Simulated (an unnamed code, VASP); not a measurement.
## MnSn2: VASP beside the unnamed code

```
Mn Sn
1.0
    -3.32300    3.32300    2.71250
     3.32300   -3.32300    2.71250
     3.32300    3.32300   -2.71250
Mn Sn
2 4
Direct
  0.75000 0.75000 0.00000
  0.25000 0.25000 0.00000
  0.16606 0.66606 0.83212
  0.66606 0.83394 0.50000
  0.83394 0.33394 0.16788
  0.33394 0.16606 0.50000
```

Alike in both runs: functional PBEsol; k mesh 8 × 8 × 8; occupations gaussian, width 0.1 eV; collinear spin.

The unnamed code relaxed the structure, and its values are those at the end. VASP's run is a single point on that final structure, the one shown.

|  | VASP | unnamed code |
| --- | --- | --- |
| version | VASP 6.6.1 | unnamed code |
| potentials or method | VASP PAW PBE potentials, release 64 (Mn_pv, Sn_d) | scalar-relativistic, plane waves, PAW |
| plane-wave cutoff (eV) | 520 | 420 |
| valence electrons in the cell | 82 | 86 |

The unnamed code gave:

```
gap on the k mesh at the Fermi level (eV)                     : none
pressure (GPa)                                                : -4.6
net moment per atom (μB)                                      : 0.76
size of the moment on the site where the two differ most (μB) : 0.07
```

Q: Estimate VASP's values.

A: gap on the k mesh at the Fermi level (eV): none; pressure (GPa): -4.6; net moment per atom (μB): 0.76; size of the moment on the site where the two differ most (μB): 0.10.

VASP's potentials were made for PBE, not for PBEsol. Site moments also hang on the region over which each program counts them. A gap of «none» marks a metal or a gap that the smearing closes. VASP's potentials hold 82 valence electrons a cell and the unnamed code's 86, so a difference there can come from the potentials and not from the codes. The unnamed code's warnings: stress scf threshold loose.

Run times:

|  | VASP | unnamed code |
| --- | --- | --- |
| wall time | not given | 173 s |
| run on | 4 cores (one MPI rank each) | 1 thread |
| processor | virtual AMD Turin | Intel Xeon Platinum 8259CL (Skylake/Cascade Lake) |
| launch command | `mpirun -np 4 vasp_std > vasp.out` | `dft run input.yaml --threads 1 --pin off --max-ram 2560MiB --backend cpu --events-out ev --progress --plain --runs-dir out` |

Each run was timed once on a shared host, so it is rough. The unnamed code's time covers its whole relaxation, of 3 steps. The unnamed code was a development build.
